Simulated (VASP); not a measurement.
Here is a VASP 6.6.1 calculation.

Contents of INCAR:

```
SYSTEM = B3F2
PREC = Accurate
ENCUT = 600
EDIFF = 1E-7
ISMEAR = 0
SIGMA = 0.1
LREAL = .False.
LASPH = .True.
NELM = 60
ALGO = Normal
ISIF = 3
LWAVE = .False.
LCHARG = .False.
GGA = PE
IBRION = 2
NSW = 100
EDIFFG = -0.01
```

The input KPOINTS:

```
regular mesh
0
Gamma
  18 18 4
  0 0 0
```

The input POSCAR:

```
B3F2
1.0
    2.6459977723      0.0000000000      0.0000000000
   -1.3229988862      2.2915012892      0.0000000000
    0.0000000000      0.0000000000      9.0597039479
B F
3 2
Direct
    0.0000000000      0.0000000000      0.0000000000
    0.3333333333      0.6666666667      0.4486340692
    0.6666666667      0.3333333333      0.5513659308
    0.3333333333      0.6666666667      0.3005178926
    0.6666666667      0.3333333333      0.6994821074
```

Potentials or basis: VASP PAW PBE potentials, release 64 (B, F).

Run with:

```console
$ cat potpaw_PBE.64/B/POTCAR potpaw_PBE.64/F/POTCAR > POTCAR
$ mpirun -np 1 vasp_std > vasp.out
```

Question: Predict the space group after relaxing (to 0.1 Å).

Answer: P-3m1 (No. 164).

Question: What does it give for the band gap on the k mesh?

Answer: Zero (an odd number of electrons rules out a gap without spin polarisation).

The path:
```csv
step,energy change (eV),largest force (eV/Å),pressure (GPa),volume (Å³)
1,0.0000,0.1719,-1.15,54.93
2,-0.0212,0.1213,-1.19,54.30
3,-0.0304,0.2261,-1.16,53.63
4,-0.0364,0.0702,1.18,52.57
5,-0.0371,0.0502,0.59,52.83
6,-0.0390,0.1856,0.30,52.93
7,-0.0396,0.3070,0.06,53.03
8,-0.0400,0.3015,0.06,53.05
9,-0.0411,0.2863,0.09,53.09
10,-0.0430,0.2544,0.17,53.19
11,-0.0461,0.1894,0.32,53.37
12,-0.0496,0.2065,0.65,53.73
13,-0.0499,0.3411,0.82,53.90
14,-0.0516,0.2676,0.71,54.11
15,-0.0542,0.1760,0.47,54.73
16,-0.0563,0.1064,0.67,54.93
17,-0.0600,0.1529,1.32,55.55
18,-0.0603,0.2287,1.64,55.85
19,-0.0616,0.1879,1.52,56.08
20,-0.0637,0.1259,1.18,56.79
21,-0.0639,0.2150,1.06,57.07
22,-0.0650,0.1702,0.87,57.29
23,-0.0669,0.0344,0.32,57.97
24,-0.0671,0.0258,0.08,58.27
25,-0.0672,0.0126,0.06,58.30
26,-0.0672,0.0268,-0.01,58.39
27,-0.0673,0.0089,0.03,58.42
```

Caveat: this functional lacks dispersion, which binds layers or chains, so the pressure and a relaxed spacing across them are unreliable; an odd number of electrons without spin polarisation forces a metal; a magnetic or distorted state may lie lower.

Timing: the PBE cell relaxation behind this (5 atoms in its input) took 14 min (wall time) on one MPI rank of Intel Xeon 6975P-C (Granite Rapids). The host was shared, so the time is rough.
